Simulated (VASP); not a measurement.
Input of a VASP 6.6.1 run:

Contents of INCAR:

```
PREC     = Accurate       # precision mode
ENCUT    = 600            # plane-wave cutoff, eV
EDIFF    = 1E-7           # SCF threshold, eV
ISMEAR   = 0              # smearing method
SIGMA    = 0.1            # smearing width, eV
LREAL    = False          # projectors in reciprocal space
LASPH    = True           # aspherical terms in the spheres
NELM     = 120            # most SCF steps
ALGO     = Normal         # electronic algorithm
ISIF     = 3              # what is computed and relaxed
LWAVE    = False          # write WAVECAR
LCHARG   = False          # write CHGCAR
GGA      = PE             # functional
IBRION   = 2              # ionic algorithm
NSW      = 100            # ionic steps
EDIFFG   = -0.01          # ionic threshold
GGA_COMPAT= False        
NELMIN   = 4
```

The input KPOINTS:

```
regular mesh
0
Gamma
  6 6 8
```

Contents of POSCAR:

```
KLu2Al3
1.0
    6.1468229182      0.0000000000      0.0000000000
   -3.0734114591      5.3233047997      0.0000000000
    0.0000000000      0.0000000000      4.9530440570
K Lu Al
1 2 3
Direct
    0.0000000000      0.0000000000      0.0000000000
    0.3333333333      0.6666666667      0.0000000000
    0.6666666667      0.3333333333      0.0000000000
    0.5000000000      0.0000000000      0.5000000000
    0.5000000000      0.5000000000      0.5000000000
    0.0000000000      0.5000000000      0.5000000000
```

Potentials or basis: VASP PAW PBE potentials, release 64 (K_sv, Lu, Al).

The run is started by

```console
$ cat potpaw_PBE.64/K_sv/POTCAR potpaw_PBE.64/Lu/POTCAR potpaw_PBE.64/Al/POTCAR > POTCAR
$ mpirun -np 1 vasp_std > vasp.out
```

Problem. Estimate the relaxed cell.

Solution. a = 6.248 Å, b = 6.248 Å, c = 4.903 Å, α = 90.00°, β = 90.00°, γ = 120.00°.

Problem. Estimate the relaxed volume.

Solution. 27.63 Å³/atom.

The path:
| step | energy change (eV) | largest force (eV/Å) | pressure (GPa) | volume (Å³) |
| --- | --- | --- | --- | --- |
| 1 | 0.0000 | 0.0000 | 0.53 | 162.07 |
| 2 | -0.0149 | 0.0000 | 0.19 | 164.16 |
| 3 | -0.0191 | 0.0000 | -0.08 | 165.97 |
| 4 | -0.0191 | 0.0000 | -0.12 | 166.12 |
| 5 | -0.0193 | 0.0000 | 0.05 | 165.60 |
| 6 | -0.0193 | 0.0000 | 0.01 | 165.76 |

Timing: the PBE cell relaxation behind this (6 atoms in its input) needed 31 min on one MPI rank of virtual AMD Turin. The host was shared with other jobs.
